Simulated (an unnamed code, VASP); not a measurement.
## Two plane-wave programs on VGe3

The input INCAR:

```
PREC = Accurate
ENCUT = 500
EDIFF = 1E-6
ISMEAR = 0
SIGMA = 0.1
LREAL = F
LASPH = T
NELM = 200
ALGO = Normal
ISIF = 2
LWAVE = F
LCHARG = F
ISPIN = 2
MAGMOM = 2 2 0 0 0 0 0 0
LORBIT = 11
LMAXMIX = 4
GGA = PE
NBANDS = 69
GGA_COMPAT = F
```

The input KPOINTS:

```
Automatic mesh
0
Gamma
  4 4 4
```

The input POSCAR:

```
VGe3
1.0
    4.7680000000      0.0000000000      0.0000000000
    0.0000000000      4.7680000000      0.0000000000
    0.0000000000      0.0000000000      4.7680000000
V Ge
2 6
Direct
    0.0000000000      0.0000000000      0.0000000000
    0.5000000000      0.5000000000      0.5000000000
    0.2500000000      0.0000000000      0.5000000000
    0.5000000000      0.7500000000      0.0000000000
    0.7500000000      0.0000000000      0.5000000000
    0.5000000000      0.2500000000      0.0000000000
    0.0000000000      0.5000000000      0.7500000000
    0.0000000000      0.5000000000      0.2500000000
```

Input for the unnamed code:

```yaml
crystal:
  lattice:
    - [4.768, 0.0, 0.0]
    - [0.0, 4.768, 0.0]
    - [0.0, 0.0, 4.768]
  atoms:
    - { symbol: V, position: [0.0, 0.0, 0.0], spin: 2.0 }
    - { symbol: V, position: [0.5, 0.5, 0.5], spin: 2.0 }
    - { symbol: Ge, position: [0.25, 0.0, 0.5] }
    - { symbol: Ge, position: [0.5, 0.75, 0.0] }
    - { symbol: Ge, position: [0.75, 0.0, 0.5] }
    - { symbol: Ge, position: [0.5, 0.25, 0.0] }
    - { symbol: Ge, position: [0.0, 0.5, 0.75] }
    - { symbol: Ge, position: [0.0, 0.5, 0.25] }
basis:
  ecutwfc: 420
kpoints:
  mp_grid: { grid: [4, 4, 4] }
hamiltonian:
  xc: pbe
scf:
  occupations: { method: gaussian, width: 0.1 }
  lower_state_search: "off"
output:
  forces: true
  stress: true
  eigenvalues: true
  populations: true
magnetization:
  spin_polarized: true
```

Alike in both runs: task single point; functional PBE; k mesh 4 × 4 × 4; occupations gaussian, width 0.1 eV; collinear spin.

|  | VASP | unnamed code |
| --- | --- | --- |
| version | VASP 6.6.1 | unnamed code |
| potentials or method | VASP PAW PBE potentials, release 64 (V_sv, Ge_d) | scalar-relativistic, plane waves, PAW |
| plane-wave cutoff (eV) | 500 | 420 |
| valence electrons in the cell | 110 | 110 |

The unnamed code gave:

- gap on the k mesh at the Fermi level (eV): none
- net moment per atom (μB): 0.31
- size of the moment on the site where the two differ most (μB): 1.08

Task: Which values does VASP return?

Result: gap on the k mesh at the Fermi level (eV): none; net moment per atom (μB): 0.31; size of the moment on the site where the two differ most (μB): 1.12.

Site moments also hang on the region over which each program counts them. A gap of «none» marks a metal or a gap that the smearing closes.

Cost of the runs:

- unnamed code: 13 s of wall time on 1 thread of an Intel Xeon 6975P-C (Granite Rapids), started by `dft run input.yaml --threads 1 --pin off --max-ram 2560MiB --backend cpu --events-out ev --progress --plain --runs-dir out`.

Each run was timed once on a host shared with other jobs, which can slow it. A run may also have computed things that aren't shown. The unnamed code was a development build.
